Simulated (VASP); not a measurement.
Input of a VASP 6.6.1 run:

The input INCAR:

```
SYSTEM = W4C
ALGO = Normal
DIPOL = 0.5 0.5 0.335
EDIFF = 1E-6
ENCUT = 520
GGA = PS
IDIPOL = 3
ISIF = 2
ISMEAR = 0
ISPIN = 2
LASPH = .TRUE.
LCHARG = .FALSE.
LDIPOL = .TRUE.
LMAXMIX = 4
LORBIT = 11
LREAL = .FALSE.
LWAVE = .FALSE.
MAGMOM = 0 0 0 0 2
NBANDS = 42
NELM = 150
PREC = Accurate
SIGMA = 0.1
```

KPOINTS

```
k-points
0
G
  8 8 1
  0 0 0
```

The input POSCAR:

```
W4C
1.0
    3.1545348002      0.0000000000      0.0000000000
    0.0000000000      3.1545348002      0.0000000000
    0.0000000000      0.0000000000     21.5976290709
W C
4 1
Direct
    0.5000000000      0.5000000000      0.1852055143
    0.0000000000      0.0000000000      0.2582351693
    0.5000000000      0.5000000000      0.3339290903
    0.0000000000      0.0000000000      0.3980820785
    0.0000000000      0.3333333333      0.4971670286
```

Potentials or basis: VASP PAW PBE potentials, release 64 (W_sv, C).

The run is started by

```sh
$ cat potpaw_PBE.64/W_sv/POTCAR potpaw_PBE.64/C/POTCAR > POTCAR
$ mpirun -np 1 vasp_std > vasp.out
```

(1) Estimate the largest force.

(2) What does it give for the site moments?

(3) Predict the net moment.

Results:

(1) 4.694 eV/Å.

(2) W +0.06, -0.01, +0.04, -0.03; C +0.32 μB.

(3) 0.71 μB per cell.

Caveat: a moment this small can come from the mesh or the smearing; the PAW data sets were made with another functional, which shifts forces and pressure a little.

Run time: the PBEsol single point behind this (5 atoms in its input) took 7.4 min of wall time on one MPI rank of Intel Xeon 6975P-C (Granite Rapids). The host was shared with other jobs, which can slow a run.
